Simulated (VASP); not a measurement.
# Rh in VASP: notebook, part 2 of 2

VASP 6.6.1. Earlier steps stand in the parts before.

## Step 4: Electric field gradients, PBEsol (equal xx and yy strain of -1 %)

The input, INCAR:

```
SYSTEM = Rh
PREC = Accurate
ENCUT = 400
EDIFF = 1E-8
ISMEAR = -1
SIGMA = 0.08
LREAL = .False.
LASPH = .True.
NELM = 120
ALGO = Normal
ISIF = 2
LWAVE = .False.
LCHARG = .False.
GGA = PS
LEFG = .True.
NBANDS = 14
GGA_COMPAT = .False.
```

The input, KPOINTS:

```
Automatic mesh
0
Gamma
  16 16 16
  0 0 0
```

The input, POSCAR:

```
Rh
1.0
    0.0000000000      1.8825345000      1.9015500000
    1.8825345000      0.0000000000      1.9015500000
    1.8825345000      1.8825345000      0.0000000000
Rh
1
Direct
    0.0000000000      0.0000000000      0.0000000000
```

Potentials or basis: VASP PAW PBE potentials, release 64 (Rh_pv).

Launch:

```
> cat potpaw_PBE.64/Rh_pv/POTCAR > POTCAR
> mpirun -np 1 vasp_std > vasp.out
```

OUTCAR:

```text
SYSTEM = Rh
   PREC = Accurate
   ENCUT = 400
   EDIFF = 1E-8
   ISMEAR = -1
   LREAL = .False.
   LASPH = .True.
   NELM = 120
   ISIF = 2
   GGA = PS

 ion  position               nearest neighbor table
   1  0.000  0.000  0.000-

  LATTYP: Found a body centered tetragonal cell.
 ALAT       =     2.6623058215
 C/A-ratio  =     1.4284985479

  Lattice vectors:

 A1 = (  -1.8825345000,   0.0000000000,   1.9015500000)
 A2 = (   1.8825345000,   0.0000000000,   1.9015500000)
 A3 = (   0.0000000000,   1.8825345000,  -1.9015500000)

Analysis of symmetry for initial positions (statically):
=====================================================================
 Subroutine PRICEL returns:
 Original cell was already a primitive cell.

 Routine SETGRP: Setting up the symmetry group for a
 body centered tetragonal supercell.

 Subroutine GETGRP returns: Found 16 space group operations
 (whereof 16 operations were pure point group operations)
 out of a pool of 16 trial point group operations.

The static configuration has the point symmetry D_4h.

Analysis of symmetry for dynamics (positions and initial velocities):
=====================================================================
 Subroutine PRICEL returns:
 Original cell was already a primitive cell.

 Routine SETGRP: Setting up the symmetry group for a
 body centered tetragonal supercell.

 Subroutine GETGRP returns: Found 16 space group operations
 (whereof 16 operations were pure point group operations)
 out of a pool of 16 trial point group operations.

The dynamic configuration has the point symmetry D_4h.

 Subroutine INISYM returns: Found 16 space group operations
 (whereof 16 operations are pure point group operations),
 and found     1 'primitive' translations

----------------------------------------------------------------------------------------

                                     Primitive cell

  volume of cell :      13.4779

  direct lattice vectors                    reciprocal lattice vectors
     0.000000000  1.882534500  1.901550000    -0.265599382  0.265599382  0.262943388
     1.882534500  0.000000000  1.901550000     0.265599382 -0.265599382  0.262943388
     1.882534500  1.882534500  0.000000000     0.265599382  0.265599382 -0.262943388

  length of vectors
     2.675785594  2.675785594  2.662305822     0.458503314  0.458503314  0.458503314

  position of ions in fractional coordinates (direct lattice)
     0.000000000  0.000000000  0.000000000

  ion indices of the primitive-cell ions
   primitive index   ion index
                 1           1

----------------------------------------------------------------------------------------

 KPOINTS: Automatic mesh

Automatic generation of k-mesh.
 Grid dimensions read from file:
 generate k-points for:   16   16   16

 Generating k-lattice:

  Cartesian coordinates                     Fractional coordinates (reciprocal lattice)
    -0.016599961  0.016599961  0.016433962     0.062500000 -0.000000000  0.000000000
     0.016599961 -0.016599961  0.016433962    -0.000000000  0.062500000  0.000000000
     0.016599961  0.016599961 -0.016433962     0.000000000  0.000000000  0.062500000

  Length of vectors
[... 67 lines left out ...]
   NUPDOWN=      -1.0000    fix difference up-down
   EMIN   =  10.00;   EMAX   =-10.00  energy-range for DOS
   EFERMI =   0.00;   METHOD = LEGACY
   ISMEAR =    -1;   SIGMA  =   0.08  broadening in eV -4-tet -1-fermi 0-gaus
   EFERMI_NEDOS =   21; number of points for ismear=-14 and -15
   IALGO  =     38    algorithm
   IMIX   =      4    mixing-type and parameters
     AMIX     =   0.40;   BMIX     =  1.00
     AMIX_MAG =   1.60;   BMIX_MAG =  1.00
  volume/ion in A,a.u.               =      13.48        90.95
  Fermi-wavevector in a.u.,A,eV,Ry     =   1.696540  3.205995 39.160930  2.878247
  Thomas-Fermi vector in A             =   2.777384
   LORBIT       =      0    0 simple, 1 ext, 2 COOP (PROOUT), +10 PAW based schemes
   GGA     = PS    functional components
   LHFCALC =     F    Hartree Fock is set to
   AEXX    =    0.0000 exact exchange contribution
   IVDW    =     0    specifies the selected vdW correction
   LEPSILON=     F    determine dielectric tensor
   LRPA    =     F    only Hartree local field effects (RPA)
 non-spin polarized calculation
  energy-cutoff  :      400.00
  volume of cell :       13.48
 maximum number of plane-waves:       261
 NGX is ok and might be reduce to    18

 number of electron      15.0000010 magnetization

 Free energy of the ion-electron system (eV)
  ---------------------------------------------------
  ext. energy  EPLUGINS =         0.00000000
  ---------------------------------------------------
  free energy    TOTEN  =        -8.15020157 eV

  energy without entropy =       -8.12157079  energy(sigma->0) =       -8.13588618

 E-fermi :  12.1210     XC(G=0): -14.3466

 val. band max:       12.1184295701   @ k =  -0.3750   0.2500   0.0000
 cond. band min:      12.1278476307   @ k =  -0.1875   0.0000   0.1250
 fundamental gap:      0.0094180606
 Fermi energy:        12.1210186727

 k-point     1 :       0.0000    0.0000    0.0000
  band No.  band energies     occupation
      1     -34.2434      2.00000
      2     -34.2382      2.00000
      3     -34.2382      2.00000
      4       3.9200      2.00000
      5       8.8596      2.00000
      6       8.9726      2.00000
      7       8.9726      2.00000
      8      11.0459      2.00000
      9      11.1827      1.99998
     10      28.0437      0.00000
     11      32.4577      0.00000
     12      33.3944      0.00000
     13      33.7135      0.00000
     14      33.7135      0.00000
[... 377 lines left out ...]
      1     -34.3144      2.00000
      2     -34.2655      2.00000
      3     -34.2434      2.00000
      4       4.3433      2.00000
      5       8.7542      2.00000
      6       9.0660      2.00000
      7       9.1229      2.00000
      8      10.9803      2.00000
      9      11.0806      2.00000
     10      28.6540      0.00000
     11      31.9518      0.00000
     12      32.4653      0.00000
     13      33.4904      0.00000
     14      34.6049      0.00000

 [... further k-points ...]
[... 5 lines left out ...]
  --------------------------------------------------------------------------------------
  -------------------------------------------------------------------------------------
  Total        0.0355253      0.0355253     -0.1832130      0.0000000     -0.0000000      0.0000000
  in kB        4.2230337      4.2230337    -21.7792649      0.0000000     -0.0000000      0.0000000
  external PRESSURE =      -4.4443992 kB  Pullay stress =       0.0000000 kB

 VOLUME and BASIS-vectors are now :
 -----------------------------------------------------------------------------
  energy-cutoff  :      400.00
  volume of cell :       13.48
      direct lattice vectors                 reciprocal lattice vectors
     0.000000000  1.882534500  1.901550000    -0.265599382  0.265599382  0.262943388
     1.882534500  0.000000000  1.901550000     0.265599382 -0.265599382  0.262943388
     1.882534500  1.882534500  0.000000000     0.265599382  0.265599382 -0.262943388

 POSITION                                       TOTAL-FORCE (eV/Angst)
 -----------------------------------------------------------------------------------
      0.00000      0.00000      0.00000         0.000000      0.000000      0.000000
 -----------------------------------------------------------------------------------
    total drift:                                0.000000     -0.000000      0.000000

  FREE ENERGIE OF THE ION-ELECTRON SYSTEM (eV)
  ---------------------------------------------------
  free  energy   TOTEN  =        -8.1502015651 eV

  energy  without entropy=       -8.1215707851  energy(sigma->0) =       -8.13588618

 Electric field gradients (V/A^2)
---------------------------------------------------------------------
 ion       V_xx      V_yy      V_zz      V_xy      V_xz      V_yz
---------------------------------------------------------------------
   1      -0.432    -0.432     0.864     0.001     0.001     0.001
---------------------------------------------------------------------

 Electric field gradients after diagonalization (V/A^2)
 (convention: |V_zz| > |V_xx| > |V_yy|)
----------------------------------------------------------------------
 ion       V_xx      V_yy      V_zz     asymmetry (V_yy - V_xx)/ V_zz
----------------------------------------------------------------------
   1      -0.433    -0.431     0.864       0.003
----------------------------------------------------------------------

           NMR quadrupolar parameters

 Cq : quadrupolar parameter    Cq=e*Q*V_zz/h
 eta: asymmetry parameters     (V_yy - V_xx)/ V_zz
 Q  : nuclear electric quadrupole moment in mb (millibarn)
----------------------------------------------------------------------
 ion       Cq(MHz)       eta       Q (mb)
----------------------------------------------------------------------
   1       0.002       0.003       1.000
----------------------------------------------------------------------
```

stdout:

```text
POSCAR found type information on POSCAR Rh
 POSCAR found :  1 types and       1 ions
 scaLAPACK will be used
 -----------------------------------------------------------------------------
|                                                                             |
|                                                                             |
|     You enforced a specific xc type in the INCAR file but a different       |
|     I HOPE YOU KNOW WHAT YOU ARE DOING!                                     |
|                                                                             |
 -----------------------------------------------------------------------------

 LDA part: xc-table for (Slater+PW92), standard interpolation
 POSCAR, INCAR and KPOINTS ok, starting setup
 FFT: planning ... GRIDC
 FFT: planning ... GRID_SOFT
 FFT: planning ... GRID
 WAVECAR not read
 entering main loop
ion   1
```

It took 40 s on 1 thread of Intel Xeon 8481C, shared host; peak memory 0.15 GiB.

What came out:

```yaml
Free_energy: -8.1502 eV
Pressure: -0.4 GPa
Band_gap_on_the_k_mesh: zero (an odd number of electrons rules out a gap without spin polarisation)
Largest_electric_field_gradient_by_atom: Rh +0.9 V/Å²
```

Levels at points of the mesh, in eV from the Fermi level:
| k point | band 5 | band 6 | band 7 | band 8 | band 9 | band 10 |
| --- | --- | --- | --- | --- | --- | --- |
| (0.00, 0.00, 0.00) | -3.26 | -3.15 | -3.15 | -1.08 | -0.94 | 15.92 |
| (0.50, 0.00, 0.00) | -3.32 | -3.20 | 0.58 | 0.63 | 0.64 | 8.80 |
| (0.50, 0.50, 0.00) | -6.15 | 0.59 | 1.03 | 1.03 | 3.06 | 12.30 |
| (0.50, 0.00, 0.50) | -6.16 | 0.58 | 0.99 | 1.09 | 3.28 | 12.58 |

Electric field gradients, principal values (V/Å²):
```csv
atom,least,middle,greatest (by size)
1 Rh,-0.431,-0.433,0.864
```

Caveat: the cell differs from its parent crystal (equal xx and yy strain of -1 %); without QUAD_EFG the Cq values of the log hold for a quadrupole moment of 1 mb, not for the nuclei; the PAW data sets were made with another functional, which shifts forces and pressure a little.

## Step 5: Summary

```tsv
cell	gap on the mesh (eV)	pressure (GPa)
a = 2.649 Å, angles 62.0°, 1 atom	none	-5.2
a = 2.649, b = 2.649, c = 2.609 Å, angles 60.5, 60.5, 59.0°, 1 atom	none	13.1
a = 2.676, b = 2.676, c = 2.662 Å, angles 60.2, 60.2, 59.7°, 1 atom	none	-0.4
```

Alike in all rows: task electric field gradients; level PBEsol; potentials or basis VASP PAW PBE potentials, release 64 (Rh_pv); no spin polarisation; k mesh 16 × 16 × 16; cutoff (eV) 400; smearing fermi-dirac 0.08 eV.

Caveats: the PAW data sets were made with another functional, which shifts forces and pressure a little; the cell stands under tension (at least some runs); the stress differs along the axes, from 7 to 16 GPa (at least some runs).

Absolute energies hang on the potentials; compare differences alone.
